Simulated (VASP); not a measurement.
Here is a VASP 6.6.1 calculation.

Contents of INCAR:

```
PREC = Accurate
ENCUT = 500
EDIFF = 1E-6
ISMEAR = 0
SIGMA = 0.1
LREAL = False
LASPH = True
NELM = 120
ALGO = Normal
ISIF = 2
LWAVE = False
LCHARG = False
GGA = PS
NBANDS = 24
GGA_COMPAT = False
```

File KPOINTS:

```
Automatic mesh
0
Gamma
  6 6 6
```

File POSCAR:

```
CdI3
1.0
   -2.3991566677      2.3991566677      8.9963619291
    2.3991566677     -2.3991566677      8.9963619291
    2.3991566677      2.3991566677     -8.9963619291
Cd I
1 3
Direct
    0.0000000000      0.0000000000      0.0000000000
    0.7500000000      0.2500000000      0.5000000000
    0.2500000000      0.7500000000      0.5000000000
    0.5000000000      0.5000000000      0.0000000000
```

Potentials or basis: VASP PAW PBE potentials, release 64 (Cd, I).

Run with:

```bash
$ cat potpaw_PBE.64/Cd/POTCAR potpaw_PBE.64/I/POTCAR > POTCAR
$ mpirun -np 1 vasp_std > vasp.out
```

Task: Predict the pressure.

Result: -3.3 GPa.

Task: Estimate the band gap on the k mesh.

Result: Zero (an odd number of electrons rules out a gap without spin polarisation).

Stress tensor (GPa, compression positive):
```
-4.62  0.00  0.00
 0.00 -4.62  0.00
 0.00  0.00 -0.53
```

Caveat: the cell differs from its parent crystal (Hg replaced by Cd, lengths x 1.013, strained); the cell stands under tension; the PAW data sets were made with another functional, which shifts forces and pressure a little; spin-orbit coupling is left out, which moves the levels of the heavy elements; an odd number of electrons without spin polarisation forces a metal; a magnetic or distorted state may lie lower.

Run time: the PBEsol single point behind this (4 atoms in its input) took 6.7 min on one MPI rank of Intel Xeon (Emerald Rapids). The host was shared with other jobs, which can slow a run.
